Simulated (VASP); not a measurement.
# CoSi (P2_13) in VASP: notebook

CoSi is run at these levels: LDA; tasks: relaxation of cell and atoms.

All numbers are computed with VASP 6.6.1; they aren't measurements. Logs are shortened: lines on timing, memory, paths and dates and some standing lists are left out, and cuts for length are marked.

### Step 1. The cell of the first run

It takes space group P2_13 (No. 198, cubic). The conventional cell has a = 4.351 Å, b = 4.351 Å, c = 4.351 Å, α = 90.00°, β = 90.00°, γ = 90.00°. Within 3.0 Å of Co (site symmetry 3) lie 7 Si at 2.28 to 2.38 Å and 6 Co at 2.68 Å. Within 3.0 Å of Si (site symmetry 3) lie 7 Co at 2.28 to 2.38 Å and 6 Si at 2.69 Å.

### Step 2. Relaxation of cell and atoms, LDA

Contents of INCAR:

```
ALGO = Normal
EDIFF = 1E-7
EDIFFG = -0.001
ENCUT = 600
GGA_COMPAT = F
IBRION = 2
ISIF = 3
ISMEAR = -1
LASPH = T
LCHARG = F
LREAL = F
LWAVE = F
NELM = 120
NELMIN = 4
NSW = 80
PREC = Accurate
SIGMA = 0.15
```

Contents of KPOINTS:

```
k-points
0
Gamma
  8 8 8
```

Contents of POSCAR:

```
CoSi
1.0
    4.3505924368      0.0000000000      0.0000000000
    0.0000000000      4.3505924368      0.0000000000
    0.0000000000      0.0000000000      4.3505924368
Co Si
4 4
Direct
    0.8543527315      0.6456472685      0.3543527315
    0.6456472685      0.3543527315      0.8543527315
    0.3543527315      0.8543527315      0.6456472685
    0.1456472685      0.1456472685      0.1456472685
    0.1569027797      0.3430972203      0.6569027797
    0.3430972203      0.6569027797      0.1569027797
    0.6569027797      0.1569027797      0.3430972203
    0.8430972203      0.8430972203      0.8430972203
```

Potentials or basis: VASP PAW LDA potentials, release 64 (Co, Si).

Run with:

```
> cat potpaw_LDA.64/Co/POTCAR potpaw_LDA.64/Si/POTCAR > POTCAR
> mpirun -np 1 vasp_std > vasp.out
```

OUTCAR:

```text
EDIFF = 1E-7
   EDIFFG = -0.001
   ENCUT = 600
   IBRION = 2
   ISIF = 3
   ISMEAR = -1
   LASPH = T
   LREAL = F
   NELM = 120
   NELMIN = 4
   NSW = 80
   PREC = Accurate

 ion  position               nearest neighbor table
   1  0.854  0.646  0.354-   5 2.28   6 2.29   7 2.29   8 2.29   8 2.38   6 2.38   7 2.38   2 2.68
                             2 2.68   3 2.68   4 2.68   3 2.68   4 2.68
   2  0.646  0.354  0.854-   6 2.28   5 2.29   7 2.29   8 2.29   5 2.38   7 2.38   8 2.38   1 2.68
                             1 2.68   3 2.68   3 2.68   4 2.68   4 2.68
   3  0.354  0.854  0.646-   7 2.28   6 2.29   5 2.29   8 2.29   6 2.38   8 2.38   5 2.38   1 2.68
                             4 2.68   2 2.68   2 2.68   1 2.68   4 2.68
   4  0.146  0.146  0.146-   8 2.28   6 2.29   7 2.29   5 2.29   7 2.38   5 2.38   6 2.38   2 2.68
                             3 2.68   1 2.68   3 2.68   1 2.68   2 2.68
   5  0.157  0.343  0.657-   1 2.28   2 2.29   3 2.29   4 2.29   4 2.38   2 2.38   3 2.38   8 2.69
                             6 2.69   6 2.69   8 2.69   7 2.69   7 2.69
   6  0.343  0.657  0.157-   2 2.28   1 2.29   3 2.29   4 2.29   1 2.38   3 2.38   4 2.38   8 2.69
                             5 2.69   5 2.69   7 2.69   7 2.69   8 2.69
   7  0.657  0.157  0.343-   3 2.28   2 2.29   1 2.29   4 2.29   2 2.38   4 2.38   1 2.38   8 2.69
                             8 2.69   5 2.69   6 2.69   6 2.69   5 2.69
   8  0.843  0.843  0.843-   4 2.28   2 2.29   3 2.29   1 2.29   3 2.38   1 2.38   2 2.38   5 2.69
                             6 2.69   7 2.69   7 2.69   5 2.69   6 2.69

  LATTYP: Found a simple cubic cell.
 ALAT       =     4.3505924368

  Lattice vectors:

 A1 = (   4.3505924368,   0.0000000000,   0.0000000000)
 A2 = (   0.0000000000,   4.3505924368,   0.0000000000)
 A3 = (   0.0000000000,   0.0000000000,   4.3505924368)

Analysis of symmetry for initial positions (statically):
=====================================================================
 Subroutine PRICEL returns:
 Original cell was already a primitive cell.

 Routine SETGRP: Setting up the symmetry group for a
 simple cubic supercell.

 Subroutine GETGRP returns: Found 12 space group operations
 (whereof  3 operations were pure point group operations)
 out of a pool of 48 trial point group operations.

The static configuration has the point symmetry C_3 .
 The point group associated with its full space group is T   .

Analysis of symmetry for dynamics (positions and initial velocities):
=====================================================================
 Subroutine PRICEL returns:
 Original cell was already a primitive cell.

 Routine SETGRP: Setting up the symmetry group for a
 simple cubic supercell.

 Subroutine GETGRP returns: Found 12 space group operations
 (whereof  3 operations were pure point group operations)
 out of a pool of 48 trial point group operations.

The dynamic configuration has the point symmetry C_3 .
 The point group associated with its full space group is T   .

 Subroutine INISYM returns: Found 12 space group operations
 (whereof  3 operations are pure point group operations),
 and found     1 'primitive' translations

----------------------------------------------------------------------------------------

                                     Primitive cell

  volume of cell :      82.3465

  direct lattice vectors                    reciprocal lattice vectors
     4.350592437  0.000000000  0.000000000     0.229853753  0.000000000  0.000000000
     0.000000000  4.350592437  0.000000000     0.000000000  0.229853753  0.000000000
     0.000000000  0.000000000  4.350592437     0.000000000  0.000000000  0.229853753

  length of vectors
     4.350592437  4.350592437  4.350592437     0.229853753  0.229853753  0.229853753

  position of ions in fractional coordinates (direct lattice)
     0.854352732  0.645647268  0.354352732
     0.645647268  0.354352732  0.854352732
     0.354352732  0.854352732  0.645647268
     0.145647268  0.145647268  0.145647268
     0.156902780  0.343097220  0.656902780
     0.343097220  0.656902780  0.156902780
     0.656902780  0.156902780  0.343097220
     0.843097220  0.843097220  0.843097220

  ion indices of the primitive-cell ions
   primitive index   ion index
                 1           1
                 2           2
                 3           3
                 4           4
                 5           5
                 6           6
                 7           7
                 8           8

----------------------------------------------------------------------------------------

 KPOINTS: k-points

Automatic generation of k-mesh.
 Grid dimensions read from file:
 generate k-points for:    8    8    8

 Generating k-lattice:

  Cartesian coordinates                     Fractional coordinates (reciprocal lattice)
     0.028731719  0.000000000  0.000000000     0.125000000  0.000000000  0.000000000
     0.000000000  0.028731719  0.000000000     0.000000000  0.125000000  0.000000000
     0.000000000  0.000000000  0.028731719     0.000000000  0.000000000  0.125000000

  Length of vectors
     0.028731719  0.028731719  0.028731719

  Shift w.r.t. Gamma in fractional coordinates (k-lattice)
     0.000000000  0.000000000  0.000000000

 Subroutine IBZKPT returns following result:
 ===========================================

 Found     45 irreducible k-points:

 Following reciprocal coordinates:
            Coordinates               Weight
  0.000000  0.000000  0.000000      1.000000
  0.125000  0.000000  0.000000      6.000000
  0.250000  0.000000  0.000000      6.000000
  0.375000  0.000000  0.000000      6.000000
  0.500000  0.000000  0.000000      3.000000
  0.125000  0.125000  0.000000     12.000000
[... 16 lines left out ...]
  0.250000  0.125000  0.125000     24.000000
  0.375000  0.125000  0.125000     24.000000
 [... further k-points ...]
   k-points           NKPTS =     45   k-points in BZ     NKDIM =     45   number of bands    NBANDS=     31
   number of dos      NEDOS =    301   number of ions     NIONS =      8
   total plane-waves  NPLWV =  46656
   dimension x,y,z NGX =    36 NGY =   36 NGZ =   36
   dimension x,y,z NGXF=    72 NGYF=   72 NGZF=   72
   ions per type =               4   4
   NGX,Y,Z   is equivalent  to a cutoff of  13.76, 13.76, 13.76 a.u.
   NGXF,Y,Z  is equivalent  to a cutoff of  27.51, 27.51, 27.51 a.u.
 SYSTEM =  unknown system
   PREC   = accura    normal or accurate (medium, high low for compatibility)
   ISTART =      0    job   : 0-new  1-cont  2-samecut
   ICHARG =      2    charge: 1-file 2-atom 10-const
   ISPIN  =      1    spin polarized calculation?
   LNONCOLLINEAR =      F non collinear calculations
   LSORBIT =      F    spin-orbit coupling
   LASPH  =      T    aspherical Exc in radial PAW
   ENCUT  =  600.0 eV  44.10 Ry    6.64 a.u.   8.69  8.69  8.69*2*pi/ulx,y,z
   NELM   =    120;   NELMIN=  4; NELMDL= -5     # of ELM steps
   EDIFF  = 0.1E-06   stopping-criterion for ELM
   LREAL  =      F    real-space projection
   EDIFFG = -.1E-02   stopping-criterion for IOM
   NSW    =     80    number of steps for IOM
   IBRION =      2    ionic relax: 0-MD 1-quasi-New 2-CG
   NFREE  =      1    steps in history (QN), initial steepest desc. (CG)
   ISIF   =      3    stress and relaxation
   ISYM   =      2    0-nonsym 1-usesym 2-fastsym
   POTIM  = 0.5000    time-step for ionic-motion
   TEBEG  =    0.0;   TEEND  =   0.0 temperature during run
   PSTRESS=    0.0 pullay stress
   NELECT =      52.0000    total number of electrons
   NUPDOWN=      -1.0000    fix difference up-down
   EMIN   =  10.00;   EMAX   =-10.00  energy-range for DOS
   EFERMI =   0.00;   METHOD = LEGACY
   ISMEAR =    -1;   SIGMA  =   0.15  broadening in eV -4-tet -1-fermi 0-gaus
   EFERMI_NEDOS =   21; number of points for ismear=-14 and -15
   IALGO  =     38    algorithm
   IMIX   =      4    mixing-type and parameters
     AMIX     =   0.40;   BMIX     =  1.00
     AMIX_MAG =   1.60;   BMIX_MAG =  1.00
  volume/ion in A,a.u.               =      10.29        69.46
  Fermi-wavevector in a.u.,A,eV,Ry     =   1.404519  2.654156 26.839845  1.972673
  Thomas-Fermi vector in A             =   2.527072
   LORBIT       =      0    0 simple, 1 ext, 2 COOP (PROOUT), +10 PAW based schemes
   GGA     = CA    functional components
   LHFCALC =     F    Hartree Fock is set to
   AEXX    =    0.0000 exact exchange contribution
   IVDW    =     0    specifies the selected vdW correction
   LEPSILON=     F    determine dielectric tensor
   LRPA    =     F    only Hartree local field effects (RPA)
 conjugate gradient relaxation of ions
 non-spin polarized calculation
  energy-cutoff  :      600.00
  volume of cell :       82.35
 maximum number of plane-waves:      2800
   NGX = 17   NGY = 17   NGZ = 17

--------------------------------------- Ionic step        1  -------------------------------------------

 number of electron      51.9999975 magnetization

 Free energy of the ion-electron system (eV)
  ---------------------------------------------------
  ext. energy  EPLUGINS =         0.00000000
  ---------------------------------------------------
  free energy    TOTEN  =       -62.71768878 eV

  energy without entropy =      -62.52684300  energy(sigma->0) =      -62.62226589

------------------------ aborting loop because EDIFF is reached ----------------------------------------

  FORCE on cell =-STRESS in cart. coord.  units (eV):
  Direction    XX          YY          ZZ          XY          YZ          ZX
  --------------------------------------------------------------------------------------
  -------------------------------------------------------------------------------------
  Total        0.3515282      0.3515282      0.3515282      0.0000000      0.0000000      0.0000000
  in kB        6.8395183      6.8395183      6.8395183      0.0000000      0.0000000      0.0000000
  external PRESSURE =       6.8395183 kB  Pullay stress =       0.0000000 kB
[... 321 lines left out ...]
  energy  without entropy=      -62.5260487711  energy(sigma->0) =      -62.62209989

--------------------------------------- Ionic step        9  -------------------------------------------

 number of electron      51.9999976 magnetization

 Free energy of the ion-electron system (eV)
  ---------------------------------------------------
  ext. energy  EPLUGINS =         0.00000000
  ---------------------------------------------------
  free energy    TOTEN  =       -62.71815095 eV

  energy without entropy =      -62.52603400  energy(sigma->0) =      -62.62209247

 E-fermi :  12.9291     XC(G=0): -13.3198

 val. band max:       12.7820490042   @ k =   0.5000   0.5000   0.3750
 cond. band min:      12.9322568946   @ k =   0.3750   0.3750   0.3750
 fundamental gap:      0.1502078904
 Fermi energy:        12.9290861795

 k-point     1 :       0.0000    0.0000    0.0000
  band No.  band energies     occupation
      1      -1.2422      2.00000
      2       4.4128      2.00000
      3       4.4128      2.00000
      4       4.4128      2.00000
      5       7.1028      2.00000
      6       7.1028      2.00000
[... 805 lines left out ...]
     30      14.9482      0.00000
     31      15.8546      0.00000

 [... further k-points ...]

------------------------ aborting loop because EDIFF is reached ----------------------------------------

  FORCE on cell =-STRESS in cart. coord.  units (eV):
  Direction    XX          YY          ZZ          XY          YZ          ZX
  --------------------------------------------------------------------------------------
  -------------------------------------------------------------------------------------
  Total       -0.0027906     -0.0027906     -0.0027906      0.0000000      0.0000000      0.0000000
  in kB       -0.0541490     -0.0541490     -0.0541490      0.0000000      0.0000000      0.0000000
  external PRESSURE =      -0.0541490 kB  Pullay stress =       0.0000000 kB
[... 23 lines left out ...]
  FREE ENERGIE OF THE ION-ELECTRON SYSTEM (eV)
  ---------------------------------------------------
  free  energy   TOTEN  =       -62.7181509470 eV

  energy  without entropy=      -62.5260340015  energy(sigma->0) =      -62.62209247

 reached required accuracy - stopping structural energy minimisation
```

Wall time 16 min (1 thread of Intel Xeon 8259CL, shared host); peak memory 0.26 GiB.

Results:

* Free energy: -62.7182 eV
* Relaxed volume: 10.32 Å³/atom
* Relaxed cell: a = 4.355 Å, b = 4.355 Å, c = 4.355 Å, α = 90.00°, β = 90.00°, γ = 90.00°
* Space group after relaxing (to 0.1 Å): P2_13 (No. 198)
* Energy gained by relaxing: 0.1 meV/atom
* Ionic steps: 9
* Pressure after relaxing: 0.0 GPa
* Band gap on the k mesh: zero (bands 26 and 27 overlap by 0.24 eV)

The path:
```tsv
step	energy change (eV)	largest force (eV/Å)	pressure (GPa)	volume (Å³)
1	0.0000	0.0035	0.68	82.35
2	0.0005	0.0149	-0.99	82.87
3	-0.0005	0.0071	0.00	82.56
4	-0.0005	0.0072	0.00	82.57
5	-0.0005	0.0047	-0.01	82.57
6	-0.0005	0.0002	-0.03	82.57
7	-0.0005	0.0022	0.06	82.55
8	-0.0005	0.0006	0.02	82.57
9	-0.0005	0.0005	-0.01	82.57
```

Final structure:
```
Co Si
1.0
     4.35450    0.00000    0.00000
     0.00000    4.35450    0.00000
     0.00000    0.00000    4.35450
Co Si
4 4
Direct
  0.85447 0.64553 0.35447
  0.64553 0.35447 0.85447
  0.35447 0.85447 0.64553
  0.14553 0.14553 0.14553
  0.15691 0.34309 0.65691
  0.34309 0.65691 0.15691
  0.65691 0.15691 0.34309
  0.84309 0.84309 0.84309
```

Spin polarisation is off, so any magnetic state and its effect on volume and gap are missing.

(Continued in part 2 of 2.)

The gap in the log of VASP goes by the Fermi energy; the results here count the filled bands.